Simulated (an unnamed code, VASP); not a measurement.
**Two plane-wave programs on Ce2HfO6**

```
Ce Hf O
1.0
     3.79463    0.00000    0.00000
    -1.89731    3.28624    0.00000
     0.00000    0.00000    9.18623
Ce Hf O
2 1 6
Direct
  0.66667 0.33333 0.82407
  0.33333 0.66667 0.17593
  0.00000 0.00000 0.50000
  0.00000 0.00000 0.73343
  0.33333 0.66667 0.43090
  0.66667 0.33333 0.08830
  0.66667 0.33333 0.56910
  0.00000 0.00000 0.26657
  0.33333 0.66667 0.91170
```

Alike in both runs: functional PBE; k mesh 12 × 12 × 4; occupations gaussian, width 0.02 eV; no spin polarisation.

The unnamed code relaxed the structure, and its values are those at the end. VASP's run is a single point on that final structure, the one shown.

|  | VASP | unnamed code |
| --- | --- | --- |
| version | VASP 6.6.1 | unnamed code |
| potentials or method | VASP PAW PBE potentials, release 64 (Ce, Hf_pv, O) | scalar-relativistic, plane waves, PAW |
| plane-wave cutoff (eV) | 520 | 420 |
| valence electrons in the cell | 70 | 86 |

```tsv
	VASP	unnamed code	unnamed code less VASP
gap on the k mesh at the Fermi level (eV)	1.62	1.61	-0.004
least direct gap on the mesh (eV)	1.64	1.64	-0.004
pressure (GPa)	-1.0	0.0	+0.96
rms of the force components (eV/Å)	0.046	0.001	-0.0447
```

With one functional, cell and mesh, what is left measures potentials, basis and numerics. VASP's potentials hold 70 valence electrons a cell and the unnamed code's 86, so a difference there can come from the potentials and not from the codes.

Spin-orbit coupling is off throughout.

Cost of the runs:

- unnamed code: 64 s of wall time on 1 thread of an Intel Xeon 6975P-C (Granite Rapids), started by `dft run input.yaml --threads 1 --pin off --max-ram 2560MiB --backend cpu --events-out ev --progress --plain --runs-dir out`.

Each run was timed once on a host shared with other jobs, which can slow it. The unnamed code's time covers its whole relaxation, of 4 steps. The unnamed code was a development build.
